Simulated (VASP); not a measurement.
## MgS: single point with PBEsol

MgS:

```
CELL_PARAMETERS angstrom
3.97980 0.00000 0.00000
0.00000 5.62829 0.00000
0.00000 0.00000 4.01246
ATOMIC_POSITIONS crystal
Mg 0.00000 0.00081 0.00000
Mg 0.50000 0.50081 0.50000
S 0.00000 0.24919 0.50000
S 0.50000 0.74919 0.00000
```

| Property | Result |
| --- | --- |
| Program | VASP 6.6.1 |
| Task | single point |
| Functional | PBEsol |
| Potentials or basis | VASP PAW PBE potentials, release 64 (Mg, S) |
| Cutoff | 600 eV |
| k mesh | 6 × 4 × 6 |
| Occupations | gaussian, width 0.02 eV |
| Spin | no spin polarisation |

```json
{
 "Pressure": "0.2 GPa",
 "Band gap on the k mesh": "3.32 eV"
}
```

Stress tensor (GPa, compression positive):
```
 0.39  0.00  0.00
 0.00  0.23  0.00
 0.00  0.00 -0.06
```

Levels at points of the mesh, in eV from the valence-band top:
```csv
k point,band 6,band 7,band 8,band 9,band 10,band 11
"(0.00, 0.00, 0.00)",-0.05,-0.01,0.00,3.32,3.67,5.52
"(0.50, 0.00, 0.00)",-1.44,-0.41,-0.41,6.22,6.22,6.70
"(0.00, 0.50, 0.00)",-0.65,-0.58,-0.58,5.02,5.02,6.42
"(0.50, 0.50, 0.00)",-0.39,-0.35,-0.35,4.99,4.99,7.47
"(0.00, 0.00, 0.50)",-1.46,-0.36,-0.36,6.28,6.28,6.71
"(0.50, 0.00, 0.50)",-1.08,-1.07,-1.07,3.68,3.68,5.55
"(0.00, 0.50, 0.50)",-0.34,-0.34,-0.34,5.03,5.03,7.55
"(0.50, 0.50, 0.50)",-1.92,-1.40,-1.40,5.39,5.39,7.93
```

It took 73 s on 1 thread of Intel(R) Xeon(R) Processor (Emerald Rapids), with other jobs on the host, peak memory 0.26 GiB.

Caveat: the PAW data sets were made with another functional, which shifts forces and pressure a little. A k mesh can miss the band edges.
